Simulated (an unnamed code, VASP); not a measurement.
# One calculation of ZnO, two programs

```
Zn O
1.0
     5.44004    0.00000    0.00000
     0.00000    5.44004    0.00000
     0.00000    0.00000    3.20411
Zn O
4 4
Cartesian
  0.9912 0.9912 1.6021
  4.4488 4.4488 1.6021
  3.7112 1.7288 0.0000
  1.7288 3.7112 0.0000
  4.4494 0.9906 1.6021
  0.9906 4.4494 1.6021
  3.7106 3.7106 0.0000
  1.7294 1.7294 0.0000
```

Alike in both runs: functional LDA; k mesh 6 × 6 × 8; occupations gaussian, width 0.02 eV; no spin polarisation.

The unnamed code relaxed the structure, and its values are those at the end. VASP's run is a single point on that final structure, the one shown.

|  | VASP | unnamed code |
| --- | --- | --- |
| version | VASP 6.6.1 | unnamed code |
| potentials or method | VASP PAW LDA potentials, release 64 (Zn, O) | scalar-relativistic, plane waves, PAW |
| plane-wave cutoff (eV) | 600 | 420 |
| valence electrons in the cell | 72 | 72 |

|  | VASP | unnamed code | unnamed code less VASP |
| --- | --- | --- | --- |
| gap on the k mesh at the Fermi level (eV) | 0.79 | 0.77 | -0.017 |
| least direct gap on the mesh (eV) | 0.79 | 0.77 | -0.017 |
| pressure (GPa) | 1.0 | 0.0 | -1.01 |

The unnamed code warns that its potentials were made for another functional, while VASP's fit it. LDA's correlation is that of Perdew and Zunger in VASP and of Perdew and Wang (1992) in the unnamed code.

How long it took:

|  | unnamed code | VASP |
| --- | --- | --- |
| wall time | 10 s | not given |
| run on | 4 threads | 1 core |
| processor | AMD EPYC 9R45 (Zen 5) | virtual AMD Turin |
| launch command | `dft run input.yaml --threads 4 --pin off --max-ram 10240MiB --backend cpu --events-out ev --progress --plain --runs-dir out` | `mpirun -np 1 vasp_std > vasp.out` |

Each time is that of a single run on a shared host, so it is rough. The unnamed code's time covers its whole relaxation, of 9 steps. The unnamed code was a development build.
